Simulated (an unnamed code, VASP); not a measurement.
# One calculation of SnO, two programs

Contents of INCAR:

```
ALGO     = Normal         # electronic algorithm
EDIFF    = 1E-6           # SCF threshold, eV
EDIFFG   = -0.025         # ionic threshold
ENCUT    = 600            # plane-wave cutoff, eV
GGA      = PE             # functional
IBRION   = 2              # ionic algorithm
ISIF     = 3              # what is computed and relaxed
ISMEAR   = 0              # smearing method
LASPH    = T              # aspherical terms in the spheres
LCHARG   = F              # write CHGCAR
LREAL    = F              # projectors in reciprocal space
LWAVE    = F              # write WAVECAR
NELM     = 60             # most SCF steps
NSW      = 80             # ionic steps
PREC     = Accurate       # precision mode
SIGMA    = 0.1            # smearing width, eV
```

File KPOINTS:

```
k-points
0
Gamma
  4 4 2
```

POSCAR

```
SnO
1.0
    3.8636167614     -0.0175629104      0.0133691896
   -0.0175629104      3.8430475981     -0.0394889054
    0.0350494806     -0.1035265159     10.3506379779
Sn O
4 4
Direct
   -0.0512265230      0.5546144742      0.1177940706
   -0.0492811628      0.4937028252      0.6101676544
    0.4633817357     -0.0220009087      0.3898893427
    0.5371448276     -0.0245138098      0.8956478594
    0.0497175494     -0.0328245488      0.5031014371
    0.0142327948      0.0069698664     -0.0228577565
    0.5130422315      0.5163303929      0.5109020582
    0.5229885468      0.5077217086     -0.0046446659
```

Input for the unnamed code:

```yaml
crystal:
  lattice:
    - [3.8636167614, -0.0175629104, 0.0133691896]
    - [-0.0175629104, 3.8430475981, -0.0394889054]
    - [0.0350494806, -0.1035265159, 10.3506379779]
  atoms:
    - { symbol: Sn, position: [-0.051226523, 0.5546144742, 0.1177940706] }
    - { symbol: Sn, position: [-0.0492811628, 0.4937028252, 0.6101676544] }
    - { symbol: Sn, position: [0.4633817357, -0.0220009087, 0.3898893427] }
    - { symbol: Sn, position: [0.5371448276, -0.0245138098, 0.8956478594] }
    - { symbol: O, position: [0.0497175494, -0.0328245488, 0.5031014371] }
    - { symbol: O, position: [0.0142327948, 0.0069698664, -0.0228577565] }
    - { symbol: O, position: [0.5130422315, 0.5163303929, 0.5109020582] }
    - { symbol: O, position: [0.5229885468, 0.5077217086, -0.0046446659] }
basis:
  ecutwfc: 420
kpoints:
  mp_grid: { grid: [4, 4, 2] }
hamiltonian:
  xc: pbe
scf:
  occupations: { method: gaussian, width: 0.1 }
  lower_state_search: "off"
output:
  forces: true
  stress: true
  eigenvalues: true
relax:
  adjacent_minimum: "off"
  f_tol: 0.025
  max_steps: 60
  cell: { stress_tol: 0.25 }
```

Change from the starting cell: cell x2, atoms moved at random (sigma 0.15 Å) and cell strained at random (1.5 %), then relaxed without symmetry.

Alike in both runs: task relaxation of cell and atoms; functional PBE; k mesh 4 × 4 × 2; occupations gaussian, width 0.1 eV; no spin polarisation.

```csv
,VASP,unnamed code
version,VASP 6.6.1,unnamed code
potentials or method,"VASP PAW PBE potentials, release 64 (Sn_d, O)","scalar-relativistic, plane waves, PAW"
plane-wave cutoff (eV),600,420
valence electrons in the cell,80,80
```

```csv
,VASP,unnamed code,unnamed code less VASP
"gap on the k mesh at the Fermi level, each at its own relaxed structure (eV)",0.45,0.56,+0.111
relaxed volume (Å³/atom),18.85,19.16,+0.311
relaxed length of the cell vector where the two differ most in proportion (Å),10.075,10.258,+0.1821
```

How long it took:

|  | unnamed code | VASP |
| --- | --- | --- |
| wall time | 40 s | not given |
| run on | 1 thread | 1 core |
| processor | Intel Xeon 6975P-C (Granite Rapids) | Intel Xeon Platinum 8259CL (Skylake/Cascade Lake) |
| launch command | `dft run input.yaml --threads 1 --pin off --max-ram 2560MiB --backend cpu --events-out ev --progress --plain --runs-dir out` | `mpirun -np 1 vasp_std > vasp.out` |

Each run was timed once on a shared host, so it is rough. The unnamed code's time covers its whole relaxation, of 6 steps. The unnamed code was a development build. These times show the scale of the cost.
